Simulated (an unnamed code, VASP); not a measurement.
TeWSe in VASP and in the unnamed code

```xyz
3
Lattice="3.3147 0.0000 0.0000 -1.6573 2.8706 0.0000 0.0000 0.0000 26.2800" Properties=species:S:1:pos:R:3 pbc="T T T"
Se    1.6573    0.9569    7.6317
W     0.0000    1.9137    9.2731
Te    1.6573    0.9569   11.1674
```

Alike in both runs: task single point; functional PBEsol; dispersion D4; k mesh 12 × 12 × 1; occupations gaussian, width 0.04 eV; no spin polarisation.

|  | VASP | unnamed code |
| --- | --- | --- |
| version | VASP 6.6.1 | unnamed code |
| potentials or method | VASP PAW PBE potentials, release 64 (Se, W_sv, Te), cutoff 400 eV | scalar-relativistic, plane waves, PAW |
| valence electrons in the cell | 26 | 46 |

The unnamed code gave:

* gap on the k mesh at the Fermi level (eV): 1.46
* least direct gap on the mesh (eV): 1.77
* rms of the force components (eV/Å): 0.004

Q: What did VASP give for the same quantities?

A: gap on the k mesh at the Fermi level (eV): 1.46; least direct gap on the mesh (eV): 1.77; rms of the force components (eV/Å): 0.023.

VASP's potentials were made for PBE, not for PBEsol, and the unnamed code warns of the same on its side. Atom by atom the forces differ by 0.023 eV/Å (rms over components). VASP's potentials hold 26 valence electrons a cell and the unnamed code's 46, so a difference there can come from the potentials and not from the codes. The unnamed code's warnings: vacuum below fermi, xc potential rough in thin density.

Spin-orbit coupling is off throughout.

Time and hardware:

- unnamed code: 11 s of wall time on 2 threads of an Arm Neoverse V2, started by `dft run input.yaml --threads 2 --pin off --max-ram 5120MiB --backend cpu --events-out ev --progress --plain --runs-dir out`.

Each run was timed once on a shared host, so it is rough. A time includes anything else that the run computed. The unnamed code was a development build. These times show the scale of the cost.
